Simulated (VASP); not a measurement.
A run of VASP 6.6.1:

The input INCAR:

```
ALGO = Normal ; EDIFF = 1E-6
ENCUT = 600 ; GGA = PE
GGA_COMPAT = F ; ISIF = 2
ISMEAR = 0 ; LASPH = T
LCHARG = F ; LREAL = F
LWAVE = F ; NBANDS = 56
NELM = 120 ; PREC = Accurate
SIGMA = 0.1
```

File KPOINTS:

```
k-points
0
Gamma
  4 4 4
```

The input POSCAR:

```
HfO2
1.0
    5.2194633600      0.0000000000      0.0000000000
    0.0000000000      5.0047636900      0.0000000000
    0.0000000000      0.0000000000      5.0326850500
Hf O
4 8
Direct
    0.0330060000      0.2674791800      0.2414403500
    0.4669940000      0.2674791800      0.7414403500
    0.5330060000      0.7325208200      0.2414403500
    0.9669940000      0.7325208200      0.7414403500
    0.3678725500      0.0713546000      0.2414403500
    0.1321274500      0.0713546000      0.7414403500
    0.7500000000      0.4601169500      0.4914403500
    0.7500000000      0.4601169500      0.9914403500
    0.2500000000      0.5398830500      0.9914403500
    0.2500000000      0.5398830500      0.4914403500
    0.8678725500      0.9286454000      0.2414403500
    0.6321274500      0.9286454000      0.7414403500
```

Potentials or basis: VASP PAW PBE potentials, release 64 (Hf_pv, O).

Run with:

```console
$ cat potpaw_PBE.64/Hf_pv/POTCAR potpaw_PBE.64/O/POTCAR > POTCAR
$ mpirun -np 1 vasp_std > vasp.out
```

Hardware: 1 thread of Oxide Virtual Turin-like Processor (shared host).

Problem. How long does it take, and how much memory?

Solution. Wall time 5 min on 1 thread of Oxide Virtual Turin-like Processor, with other jobs on the host, peak memory 0.32 GiB. Counts: scf iterations 16, k points 27.
